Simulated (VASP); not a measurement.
Wanted: the native input for a VASP 6.6.1 run.

```yaml
Task: single point
Functional: PBEsol
Potentials_or_basis: VASP PAW PBE potentials, release 64 (Cs_sv, Br)
Cutoff: 500 eV
k_mesh: 6 × 6 × 6
Occupations: fermi-dirac, width 0.05 eV
Spin: no spin polarisation
Dipole_correction: no
Further_INCAR_settings: ALGO = Normal; EDIFF = 1e-06; NBANDS = 15
```

The structure of CsBr lies in POSCAR:

```
CsBr
1.0
    4.2373194383      0.0000000000      0.0000000000
    0.0000000000      4.2373194383      0.0000000000
    0.0000000000      0.0000000000      4.2373194383
Cs Br
1 1
Direct
    0.0000000000      0.0000000000      0.0000000000
    0.5000000000      0.5000000000      0.5000000000
```

One way to write it, as run:

INCAR

```
SYSTEM = CsBr
ALGO = Normal
EDIFF = 1E-6
ENCUT = 500
GGA = PS
GGA_COMPAT = .FALSE.
ISIF = 2
ISMEAR = -1
LASPH = .TRUE.
LCHARG = .FALSE.
LREAL = .FALSE.
LWAVE = .FALSE.
NBANDS = 15
NELM = 120
PREC = Accurate
SIGMA = 0.05
```

KPOINTS

```
k-points
0
G
  6 6 6
  0 0 0
```

Potentials or basis: VASP PAW PBE potentials, release 64 (Cs_sv, Br).

Run with:

```console
$ cat potpaw_PBE.64/Cs_sv/POTCAR potpaw_PBE.64/Br/POTCAR > POTCAR
$ mpirun -np 1 vasp_std > vasp.out
```

It gave:

The pressure is 0.1 GPa. The band gap on the k mesh is 4.45 eV.

Caveat: the PAW data sets were made with another functional, which shifts forces and pressure a little; spin-orbit coupling is left out, which moves the levels of the heavy elements.

Wall time 7.6 s on 1 thread of Intel(R) Xeon(R) 6975P-C (Granite Rapids), on a shared host, peak memory 0.18 GiB.
